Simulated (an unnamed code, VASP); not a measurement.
## One calculation of CuCl, two programs

Contents of INCAR:

```
SYSTEM = CuCl
PREC = Accurate
ENCUT = 520
EDIFF = 1E-8
ISMEAR = -1
SIGMA = 0.05
LREAL = .FALSE.
LASPH = .TRUE.
NELM = 120
ALGO = Normal
ISIF = 2
LWAVE = .FALSE.
LCHARG = .FALSE.
GGA = PE
LEFG = .TRUE.
NBANDS = 16
GGA_COMPAT = .FALSE.
```

The input KPOINTS:

```
Automatic mesh
0
G
  13 13 13
  0 0 0
```

POSCAR

```
CuCl
1.0
    0.0000000000      2.6827233808      2.6827233808
    2.6827233808      0.0000000000      2.6827233808
    2.6827233808      2.6827233808      0.0000000000
Cu Cl
1 1
Direct
    0.0000000000      0.0000000000      0.0000000000
    0.7500000000      0.7500000000      0.7500000000
```

Input for the unnamed code:

```yaml
crystal:
  lattice:
    - [0.0, 2.6827233808, 2.6827233808]
    - [2.6827233808, 0.0, 2.6827233808]
    - [2.6827233808, 2.6827233808, 0.0]
  atoms:
    - { symbol: Cu, position: [0.0, 0.0, 0.0] }
    - { symbol: Cl, position: [0.75, 0.75, 0.75] }
kpoints:
  mp_grid: { grid: [13, 13, 13] }
scf:
  occupations: { method: fermi_dirac, width: 0.05 }
hamiltonian:
  xc: pbe
  pseudopotentials: { kind: paw }
output:
  forces: true
  stress: true
  eigenvalues: true
  efg: { contact_densities: true }
```

Change from the starting cell: volume scaled by 0.97, PAW files.

Alike in both runs: task electric field gradients; functional PBE; k mesh 13 × 13 × 13; occupations fermi-dirac, width 0.05 eV; no spin polarisation.

|  | VASP | unnamed code |
| --- | --- | --- |
| version | VASP 6.6.1 | unnamed code |
| potentials or method | VASP PAW PBE potentials, release 64 (Cu, Cl) | PAW with the unnamed code's default frozen-core files, scalar-relativistic |
| plane-wave cutoff (eV) | 520 | 420 |
| valence electrons in the cell | 18 | 26 |

```tsv
	VASP	unnamed code	unnamed code less VASP
pressure (GPa)	1.8	1.7	-0.11
```

VASP's potentials hold 18 valence electrons a cell and the unnamed code's 26, so a difference there can come from the potentials and not from the codes.
